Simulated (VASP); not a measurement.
Here is a VASP 6.6.1 calculation.

The input POSCAR:

```
Hf4Si3O16
1.0
    6.6465279200      0.0000000000      0.0000000000
    0.0000000000      6.6465279200      0.0000000000
    0.0000000000      0.0000000000      6.0147349600
Hf Si O
4 3 16
Direct
   -0.0022958800      0.0035954700     -0.0137390400
    0.5313043700      0.5000138700      0.5312514100
   -0.0312855700      0.5017559200      0.3237286000
    0.4952955300      0.0006481600      0.7166633200
    0.1595616800      0.5041605000      0.8747529600
    0.4978339200      0.0011866300      0.2232577100
   -0.0045921900      0.0015588700      0.4913845100
   -0.0062417100      0.8199550100      0.3149870000
    0.4904968500      0.2937359500      0.7920491800
    0.2054452200      0.4998969700      0.5976572300
    0.6883327100      0.0008539000      0.0550182800
    0.3082712700      0.0011317100      0.0557390100
    0.8190241700      0.5038873200      0.6097940500
   -0.0061481100      0.1832163800      0.3147239000
    0.4820331600      0.7079043900      0.7930968800
    0.2476112100      0.5026257800      0.1346852900
    0.8112308900      0.0018208900      0.6641059900
    0.0195839400      0.7098764300      0.9045443300
    0.4942861900      0.1849101900      0.3990646300
    0.0203502600      0.2964765000      0.9054225100
    0.4973556200      0.8182081500      0.3997646300
    0.1825896600      0.0023493500      0.6578723600
    0.6953706100      0.4989980700      0.2224631500
```

The input INCAR.step1:

```
SYSTEM = Hf4Si3O16
  ALGO = Normal
  EDIFF = 1E-5
  ENCUT = 580
  GGA = PE
  GGA_COMPAT = .False.
  ISMEAR = -1
  LASPH = .True.
  LCHARG = .False.
  LREAL = .False.
  LWAVE = .True.
  NBANDS = 91
  NELECT = 152.0
  NELM = 120
  PREC = Accurate
  SIGMA = 0.01
```

Contents of INCAR.step2:

```
SYSTEM = Hf4Si3O16
  ALGO = Normal
  EDIFF = 1E-6
  ENCUT = 580
  GGA_COMPAT = .False.
  ISIF = 2
  ISMEAR = -1
  ISTART = 1
  LASPH = .True.
  LCHARG = .False.
  LMIXTAU = .True.
  LREAL = .False.
  LWAVE = .False.
  METAGGA = R2SCAN
  NBANDS = 91
  NELECT = 152.0
  NELM = 120
  PREC = Accurate
  SIGMA = 0.01
```

Contents of KPOINTS:

```
Automatic mesh
0
Gamma
  1 1 1
  0.25 0.25 0.25
```

Potentials or basis: VASP PAW PBE potentials, release 64 (Hf_pv, Si, O).

Run with:

```sh
$ cat potpaw_PBE.64/Hf_pv/POTCAR potpaw_PBE.64/Si/POTCAR potpaw_PBE.64/O/POTCAR > POTCAR
$ cp INCAR.step1 INCAR
$ mpirun -np 1 vasp_std > vasp.out
$ cp INCAR.step2 INCAR
$ mpirun -np 1 vasp_std > vasp.out
```

What does it give for the largest force?

0.592 eV/Å.

Forces in eV/Å, atoms in the order of the input:
```
Hf   0.093 -0.041 -0.073
Hf   0.189  0.006  0.244
Hf  -0.192 -0.011  0.175
Hf  -0.092  0.031  0.027
Si  -0.259 -0.037  0.036
Si  -0.028  0.048 -0.029
Si   0.043  0.000  0.016
O   -0.018  0.094  0.127
O   -0.039 -0.219 -0.312
O    0.086  0.028  0.127
O   -0.059  0.006  0.093
O    0.054  0.030  0.088
O   -0.225  0.008 -0.547
O   -0.026 -0.098  0.135
O    0.060  0.160 -0.325
O   -0.374  0.006 -0.179
O    0.112  0.000 -0.083
O    0.207  0.080  0.094
O    0.057 -0.275 -0.014
O    0.189 -0.066  0.091
O    0.018  0.186  0.027
O   -0.109  0.021 -0.092
O    0.315  0.041  0.375
```

Caveat: the cell carries a net charge on a neutralising background, which shifts energy and pressure; the PAW data sets were made with another functional, which shifts forces and pressure a little.

Cost: the r2SCAN single point behind this (23 atoms in its input) needed 11 min on one MPI rank of Intel Xeon 8481C. The host was shared with other jobs.
